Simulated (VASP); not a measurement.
CdSnO2, 4 atoms in the cell. The structure is trigonal, space group P3m1 (No. 156). Conventional cell: a = 3.605 Å, b = 3.605 Å, c = 6.002 Å, α = 90.00°, β = 90.00°, γ = 120.00°. Within 3.0 Å of Cd (site symmetry 3m) lie 6 O at 2.23 to 2.73 Å. Within 3.1 Å of Sn (site symmetry 3m) lie 4 O at 2.31 to 2.36 Å. Within 3.0 Å of O (site symmetry 3m) lie 3 Cd at 2.23 Å and 1 Sn at 2.31 Å. O (site symmetry 3m) has 3 Sn at 2.36 Å and 3 Cd at 2.73 Å within 3.1 Å. 

```yaml
Program: VASP 6.6.1
Task: single point
Functional: PBE
Potentials_or_basis: VASP PAW PBE potentials, release 64 (Cd, Sn_d, O)
Cutoff: 600 eV
k_mesh: 4 × 4 × 3
Occupations: gaussian, width 0.15 eV
Spin: no spin polarisation
Dipole_correction: no
Further_INCAR_settings: ALGO = Normal; EDIFF = 1e-06; NBANDS = 27
```

Potentials or basis: VASP PAW PBE potentials, release 64 (Cd, Sn_d, O).

The run is started by

```console
$ cat potpaw_PBE.64/Cd/POTCAR potpaw_PBE.64/Sn_d/POTCAR potpaw_PBE.64/O/POTCAR > POTCAR
$ mpirun -np 1 vasp_std > vasp.out
```

Hardware: 1 thread of Intel(R) Xeon(R) Platinum 8559C (Emerald Rapids), on a shared host.

Task: How long does it take, and how much memory?

Result: Wall time 13 s on 1 thread of Intel(R) Xeon(R) Platinum 8559C (Emerald Rapids), with other jobs on the host, peak memory 0.2 GiB. Counts: scf iterations 14, k points 9.
